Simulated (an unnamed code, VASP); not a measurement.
One calculation of HgPt, two programs

```
Hg Pt
1.0
     2.95303    0.00000    0.00000
     0.00000    2.95303    0.00000
     0.00000    0.00000    3.83861
Hg Pt
1 1
Direct
  0.00000 0.00000 0.00000
  0.50000 0.50000 0.50000
```

Alike in both runs: functional LDA; k mesh 14 × 14 × 12; occupations gaussian, width 0.1 eV; no spin polarisation.

The unnamed code relaxed the structure, and its values are those at the end. VASP's run is a single point on that final structure, the one shown.

```csv
,VASP,unnamed code
version,VASP 6.6.1,unnamed code
potentials or method,"VASP PAW LDA potentials, release 64 (Hg_sv_GW, Pt_sv_GW)","scalar-relativistic, plane waves, PAW"
plane-wave cutoff (eV),570,420
valence electrons in the cell,38,38
```

```csv
,VASP,unnamed code,unnamed code less VASP
gap on the k mesh at the Fermi level (eV),none,none,-
pressure (GPa),0.1,0.0,-0.13
```

LDA's correlation is that of Perdew and Zunger in VASP and of Perdew and Wang (1992) in the unnamed code. A gap of «none» marks a metal or a gap that the smearing closes.

Spin-orbit coupling is off throughout.

Time and hardware:

|  | unnamed code | VASP |
| --- | --- | --- |
| wall time | 83 s | not given |
| run on | 1 thread | 1 core |
| processor | Intel Xeon Platinum 8259CL (Skylake/Cascade Lake) | AMD EPYC 7R13 (Zen 3) |
| launch command | `dft run input.yaml --threads 1 --pin off --max-ram 3072MiB --backend cpu --events-out ev --progress --plain --runs-dir out` | `mpirun -np 1 vasp_std > vasp.out` |

Each run was timed once on a host shared with other jobs, which can slow it. The unnamed code's time covers its whole relaxation, of 6 steps. The unnamed code was a development build.
